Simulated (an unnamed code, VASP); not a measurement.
# One calculation of C6N, two programs

The input INCAR:

```
  PREC = Accurate
  ENCUT = 520
  EDIFF = 1E-7
  ISMEAR = 0
  SIGMA = 0.05
  LREAL = F
  LASPH = T
  NELM = 80
  ALGO = Normal
  ISIF = 2
  LWAVE = F
  LCHARG = F
  LDIPOL = T
  IDIPOL = 3
  DIPOL = 0.5 0.5 0.307
  GGA = PE
  IVDW = 12
  NBANDS = 42
```

KPOINTS

```
regular mesh
0
Gamma
  6 8 1
```

POSCAR

```
C6N
1.0
    4.9292228550      0.0000000000      0.0000000000
    0.6166369006      3.5586578719      0.0000000000
    0.0000000000      0.0000000000     23.4976437319
C N
12 2
Direct
    0.3564276906      0.1499632937      0.1702298343
    0.8564276906      0.1499632937      0.1702298343
    0.0989390322      0.2099625304      0.1991270674
    0.5989390322      0.2099625304      0.1991270674
    0.0841110521      0.3299262058      0.2569047739
    0.5841110521      0.3299262058      0.2569047739
    0.3266667370      0.3895095889      0.2850339125
    0.8266667370      0.3895095889      0.2850339125
    0.3105178150      0.5194460093      0.3452144215
    0.8105178150      0.5194460093      0.3452144215
    0.0532190619      0.5779315754      0.3701496129
    0.5532190619      0.5779315754      0.3701496129
    0.3032190619      1.3279315754      0.5020777345
    0.3032190619      1.3279315754      0.5488909390
```

Input for the unnamed code:

```yaml
crystal:
  lattice:
    - [4.929222855, 0.0, 0.0]
    - [0.6166369006, 3.5586578719, 0.0]
    - [0.0, 0.0, 23.4976437319]
  atoms:
    - { symbol: C, position: [0.3564276906, 0.1499632937, 0.1702298343] }
    - { symbol: C, position: [0.8564276906, 0.1499632937, 0.1702298343] }
    - { symbol: C, position: [0.0989390322, 0.2099625304, 0.1991270674] }
    - { symbol: C, position: [0.5989390322, 0.2099625304, 0.1991270674] }
    - { symbol: C, position: [0.0841110521, 0.3299262058, 0.2569047739] }
    - { symbol: C, position: [0.5841110521, 0.3299262058, 0.2569047739] }
    - { symbol: C, position: [0.326666737, 0.3895095889, 0.2850339125] }
    - { symbol: C, position: [0.826666737, 0.3895095889, 0.2850339125] }
    - { symbol: C, position: [0.310517815, 0.5194460093, 0.3452144215] }
    - { symbol: C, position: [0.810517815, 0.5194460093, 0.3452144215] }
    - { symbol: C, position: [0.0532190619, 0.5779315754, 0.3701496129] }
    - { symbol: C, position: [0.5532190619, 0.5779315754, 0.3701496129] }
    - { symbol: "N", position: [0.3032190619, 1.3279315754, 0.5020777345] }
    - { symbol: "N", position: [0.3032190619, 1.3279315754, 0.548890939] }
basis:
  ecutwfc: 420
kpoints:
  mp_grid: { grid: [6, 8, 1] }
hamiltonian:
  xc: pbe
  pseudopotentials: { kind: paw, paw: { folder: soft_1 } }
  dispersion: d3bj
scf:
  occupations: { method: gaussian, width: 0.05 }
output:
  forces: true
  eigenvalues: true
efield:
  axis: 3
  dipole_correction: true
  ramp_width: 0.04
```

Alike in both runs: task single point; functional PBE; dispersion D3(BJ); k mesh 6 × 8 × 1; occupations gaussian, width 0.05 eV; no spin polarisation.

|  | VASP | unnamed code |
| --- | --- | --- |
| version | VASP 6.6.1 | unnamed code |
| potentials or method | VASP PAW PBE potentials, release 64 (C, N) | scalar-relativistic, plane waves, PAW |
| plane-wave cutoff (eV) | 520 | 420 |
| valence electrons in the cell | 58 | 58 |

The unnamed code gave:

```
gap on the k mesh at the Fermi level (eV) : none
rms of the force components (eV/Å)        : 0.891
```

Question: What did VASP give for the same quantities?

Answer: gap on the k mesh at the Fermi level (eV): none; rms of the force components (eV/Å): 0.999.

Atom by atom the forces differ by 0.392 eV/Å (rms over components). A gap of «none» marks a metal or a gap that the smearing closes.

Noted on VASP's run: the standard files for N, O and F lose accuracy on very short bonds.

How long it took:

|  | unnamed code | VASP |
| --- | --- | --- |
| wall time | 38 s | not given |
| run on | 1 thread | 1 core |
| processor | Intel Xeon 6975P-C (Granite Rapids) | virtual AMD Turin |
| launch command | `dft run input.yaml --threads 1 --pin off --max-ram 3072MiB --backend cpu --events-out ev --progress --plain --runs-dir out` | `mpirun -np 1 vasp_std > vasp.out` |

Each run was timed once on a host shared with other jobs, which can slow it. A run may also have computed things that aren't shown. The unnamed code was a development build. These times show the scale of the cost.
